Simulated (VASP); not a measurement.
# HfZrTe2Se2 in VASP: a series of runs, part 2 of 2

VASP 6.6.1.

**3. Single point, PBE+D3(BJ) (layers slid over each other)**

Input file INCAR:

```
SYSTEM = HfZrTe2Se2
ALGO = Normal
DIPOL = 0.5 0.5 0.399
EDIFF = 1E-6
ENCUT = 400
GGA = PE
GGA_COMPAT = .False.
IDIPOL = 3
ISIF = 2
ISMEAR = 0
IVDW = 12
LASPH = .True.
LCHARG = .False.
LDIPOL = .True.
LREAL = .False.
LWAVE = .False.
NBANDS = 32
NELM = 120
NELMDL = -8
PREC = Accurate
SIGMA = 0.05
```

Input file KPOINTS:

```
k-points
0
Gamma
  9 9 1
  0 0 0
```

Input file POSCAR:

```
HfZrTe2Se2
1.0
    3.8100756912      0.0000000000      0.0000000000
   -1.9050378456      3.2996223389      0.0000000000
    0.0000000000      0.0000000000     24.3967317240
Zr Se Hf Te
1 2 1 2
Direct
    0.0000000000      0.0000000000      0.2497794802
    0.3333333333      0.6666666667      0.3151080246
    0.6666666667      0.3333333333      0.1844509359
    0.5000000000      0.3333333333      0.5477032327
    0.8333333333      1.0000000000      0.6237200907
    0.8333333333      1.0000000000      0.4716863746
```

Potentials or basis: VASP PAW PBE potentials, release 64 (Zr_sv, Se, Hf_pv, Te).

Started as:

```sh
$ cat potpaw_PBE.64/Zr_sv/POTCAR potpaw_PBE.64/Se/POTCAR potpaw_PBE.64/Hf_pv/POTCAR potpaw_PBE.64/Te/POTCAR > POTCAR
$ mpirun -np 1 vasp_std > vasp.out
```

OUTCAR:

```text
SYSTEM = HfZrTe2Se2
   EDIFF = 1E-6
   ENCUT = 400
   GGA = PE
   ISIF = 2
   ISMEAR = 0
   IVDW = 12
   LASPH = .True.
   LREAL = .False.
   NELM = 120
   NELMDL = -8
   PREC = Accurate
 IVDW          = 12

 ion  position               nearest neighbor table
   1  0.000  0.000  0.250-   3 2.72   3 2.72   3 2.72   2 2.72   2 2.72   2 2.72
   2  0.333  0.667  0.315-   1 2.72   1 2.72   1 2.72
   3  0.667  0.333  0.184-   1 2.72   1 2.72   1 2.72
   4  0.500  0.333  0.548-   5 2.88   5 2.88   5 2.88   6 2.88   6 2.88   6 2.88
   5  0.833  0.000  0.624-   4 2.88   4 2.88   4 2.88
   6  0.833  0.000  0.472-   4 2.88   4 2.88   4 2.88

  LATTYP: Found a hexagonal cell.
 ALAT       =     3.8100756912
 C/A-ratio  =     6.4032144507

  Lattice vectors:

 A1 = (   3.8100756912,   0.0000000000,   0.0000000000)
 A2 = (  -1.9050378456,   3.2996223389,   0.0000000000)
 A3 = (   0.0000000000,   0.0000000000,  24.3967317240)

Analysis of symmetry for initial positions (statically):
=====================================================================
 Subroutine PRICEL returns:
 Original cell was already a primitive cell.

 Routine SETGRP: Setting up the symmetry group for a
 hexagonal supercell.

 Subroutine GETGRP returns: Found  1 space group operations
 (whereof  1 operations were pure point group operations)
 out of a pool of 24 trial point group operations.

The static configuration has the point symmetry C_1 .

Analysis of symmetry for dynamics (positions and initial velocities):
=====================================================================
 Subroutine PRICEL returns:
 Original cell was already a primitive cell.

 Routine SETGRP: Setting up the symmetry group for a
 hexagonal supercell.

 Subroutine GETGRP returns: Found  1 space group operations
 (whereof  1 operations were pure point group operations)
 out of a pool of 24 trial point group operations.

The dynamic configuration has the point symmetry C_1 .

 Subroutine INISYM returns: Found  1 space group operations
 (whereof  1 operations are pure point group operations),
 and found     1 'primitive' translations

----------------------------------------------------------------------------------------

                                     Primitive cell

  volume of cell :     306.7111

  direct lattice vectors                    reciprocal lattice vectors
     3.810075691  0.000000000  0.000000000     0.262461977  0.151532493  0.000000000
    -1.905037846  3.299622339  0.000000000     0.000000000  0.303064987  0.000000000
     0.000000000  0.000000000 24.396731724     0.000000000  0.000000000  0.040989097

  length of vectors
     3.810075691  3.810075691 24.396731724     0.303064987  0.303064987  0.040989097

  position of ions in fractional coordinates (direct lattice)
     0.000000000  0.000000000  0.249779480
     0.333333333  0.666666667  0.315108025
     0.666666667  0.333333333  0.184450936
     0.500000000  0.333333333  0.547703233
     0.833333333  0.000000000  0.623720091
     0.833333333  0.000000000  0.471686375

  ion indices of the primitive-cell ions
   primitive index   ion index
                 1           1
                 2           2
                 3           3
                 4           4
                 5           5
                 6           6
[... 55 lines left out ...]
   number of dos      NEDOS =    301   number of ions     NIONS =      6
   total plane-waves  NPLWV = 125440
   dimension x,y,z NGX =    28 NGY =   28 NGZ =  160
   dimension x,y,z NGXF=    56 NGYF=   56 NGZF=  320
   ions per type =               1   2   1   2
   NGX,Y,Z   is equivalent  to a cutoff of  12.22, 12.22, 10.90 a.u.
   NGXF,Y,Z  is equivalent  to a cutoff of  24.43, 24.43, 21.81 a.u.
 SYSTEM =  HfZrTe2Se2
   PREC   = accura    normal or accurate (medium, high low for compatibility)
   ISTART =      0    job   : 0-new  1-cont  2-samecut
   ICHARG =      2    charge: 1-file 2-atom 10-const
   ISPIN  =      1    spin polarized calculation?
   LNONCOLLINEAR =      F non collinear calculations
   LSORBIT =      F    spin-orbit coupling
   LASPH  =      T    aspherical Exc in radial PAW
   ENCUT  =  400.0 eV  29.40 Ry    5.42 a.u.   6.21  6.21 39.78*2*pi/ulx,y,z
   NELM   =    120;   NELMIN=  2; NELMDL= -8     # of ELM steps
   EDIFF  = 0.1E-05   stopping-criterion for ELM
   LREAL  =      F    real-space projection
   EDIFFG = 0.1E-04   stopping-criterion for IOM
   NSW    =      0    number of steps for IOM
   IBRION =     -1    ionic relax: 0-MD 1-quasi-New 2-CG
   NFREE  =      0    steps in history (QN), initial steepest desc. (CG)
   ISIF   =      2    stress and relaxation
   ISYM   =      2    0-nonsym 1-usesym 2-fastsym
   POTIM  = 0.5000    time-step for ionic-motion
   TEBEG  =    0.0;   TEEND  =   0.0 temperature during run
   PSTRESS=    0.0 pullay stress
   NELECT =      46.0000    total number of electrons
   NUPDOWN=      -1.0000    fix difference up-down
   EMIN   =  10.00;   EMAX   =-10.00  energy-range for DOS
   EFERMI =   0.00;   METHOD = LEGACY
   ISMEAR =     0;   SIGMA  =   0.05  broadening in eV -4-tet -1-fermi 0-gaus
   EFERMI_NEDOS =   21; number of points for ismear=-14 and -15
   IALGO  =     38    algorithm
   IMIX   =      4    mixing-type and parameters
     AMIX     =   0.40;   BMIX     =  1.00
     AMIX_MAG =   1.60;   BMIX_MAG =  1.00
  volume/ion in A,a.u.               =      51.12       344.96
  Fermi-wavevector in a.u.,A,eV,Ry     =   0.869796  1.643677 10.293430  0.756546
  Thomas-Fermi vector in A             =   1.988670
   LORBIT       =      0    0 simple, 1 ext, 2 COOP (PROOUT), +10 PAW based schemes
   GGA     = PE    functional components
   LHFCALC =     F    Hartree Fock is set to
   AEXX    =    0.0000 exact exchange contribution
   IVDW    =    12    specifies the selected vdW correction
   LEPSILON=     F    determine dielectric tensor
   LRPA    =     F    only Hartree local field effects (RPA)
 non-spin polarized calculation
 Gauss-broadening in eV      SIGMA  =   0.05
  energy-cutoff  :      400.00
  volume of cell :      306.71
 maximum number of plane-waves:      5600
 NGX is ok and might be reduce to    28
   NGX = 13   NGY = 13   NGZ = 79

 dipolmoment           0.000000      0.000000      0.002253 electrons x Angstroem

 number of electron      45.9999999 magnetization

 dipolmoment           0.000000      0.000000     -0.003498 electrons x Angstroem

 Free energy of the ion-electron system (eV)
  ---------------------------------------------------
  ext. energy  EPLUGINS =         0.00000000
  ---------------------------------------------------
  free energy    TOTEN  =       -37.82686674 eV

  energy without entropy =      -37.82620556  energy(sigma->0) =      -37.82653615

 E-fermi :   0.2800     XC(G=0):  -5.6811

 val. band max:        0.2338287392   @ k =   0.0000   0.0000   0.0000
 cond. band min:       0.3407560231   @ k =  -0.4444   0.4444   0.0000
 fundamental gap:      0.1069272839
 Fermi energy:         0.2800191202

 k-point     1 :       0.0000    0.0000    0.0000
  band No.  band energies     occupation
      1     -49.6013      2.00000
      2     -30.7128      2.00000
      3     -30.7118      2.00000
      4     -30.6448      2.00000
      5     -27.6247      2.00000
      6     -27.5261      2.00000
[... 829 lines left out ...]
     31       4.1572      0.00000
     32       4.7467      0.00000

 [... further k-points ...]

------------------------ aborting loop because EDIFF is reached ----------------------------------------

 vacuum level on the upper side and lower side of the slab       (xc-potential included)        -0.176        -0.133

 Edisp (eV)   -1.97515

 E8    (eV) :    -0.9476

  FORCE on cell =-STRESS in cart. coord.  units (eV):
  Direction    XX          YY          ZZ          XY          YZ          ZX
  --------------------------------------------------------------------------------------
  -------------------------------------------------------------------------------------
  Total      -0.41187    -0.40989    -0.87588     0.00697     0.02217     0.01662
  in kB      -2.15152    -2.14114    -4.57538     0.03641     0.11583     0.08683
  external pressure =       -2.96 kB  Pullay stress =        0.00 kB

 VOLUME and BASIS-vectors are now :
 -----------------------------------------------------------------------------
  energy-cutoff  :      400.00
  volume of cell :      306.71
      direct lattice vectors                 reciprocal lattice vectors
     3.810075691  0.000000000  0.000000000     0.262461977  0.151532493  0.000000000
    -1.905037846  3.299622339  0.000000000     0.000000000  0.303064987  0.000000000
     0.000000000  0.000000000 24.396731724     0.000000000  0.000000000  0.040989097

 POSITION                                       TOTAL-FORCE (eV/Angst)
 -----------------------------------------------------------------------------------
      0.00000      0.00000      6.09380        -0.002611     -0.000101      0.029665
     -0.00000      2.19975      7.68761        -0.001123     -0.002599     -0.131962
      1.90504      1.09987      4.50000        -0.000663     -0.001735      0.235660
      1.27003      1.09987     13.36217         0.002888      0.000972     -0.050347
      3.17506      0.00000     15.21673        -0.003336     -0.000752      0.165566
      3.17506      0.00000     11.50761         0.004846      0.004214     -0.248583
 -----------------------------------------------------------------------------------
    total drift:                               -0.000039     -0.000125     -0.000451

  FREE ENERGIE OF THE ION-ELECTRON SYSTEM (eV)
  ---------------------------------------------------
  free  energy   TOTEN  =       -39.8020177841 eV

  energy  without entropy=      -39.8013566060  energy(sigma->0) =      -39.80168720

 vacuum level on the upper side and lower side of the slab         5.353         5.411
```

It took 15 min on 1 thread of Intel Xeon 8259CL, shared host; peak memory 0.57 GiB.

What came out:

- Free energy: -39.8020 eV
- Largest force: 0.249 eV/Å
- Band gap on the k mesh: 0.11 eV (least direct gap 0.52 eV)
- Dispersion energy per atom: -0.329 eV

Forces in eV/Å, atoms in the order of the input:
```
Zr  -0.003  0.000  0.030
Se  -0.001 -0.003 -0.132
Se  -0.001 -0.002  0.236
Hf   0.003  0.001 -0.050
Te  -0.003 -0.001  0.166
Te   0.005  0.004 -0.249
```

Levels at points of the mesh, in eV from the valence-band top:
```
           k point  band 21  band 22  band 23  band 24  band 25  band 26
(0.00, 0.00, 0.00)    -0.35     0.00     0.00     0.79     0.79     1.18
```

Caveat: the cell differs from its parent crystal (layers slid over each other); spin-orbit coupling is left out, which moves the levels of the heavy elements.
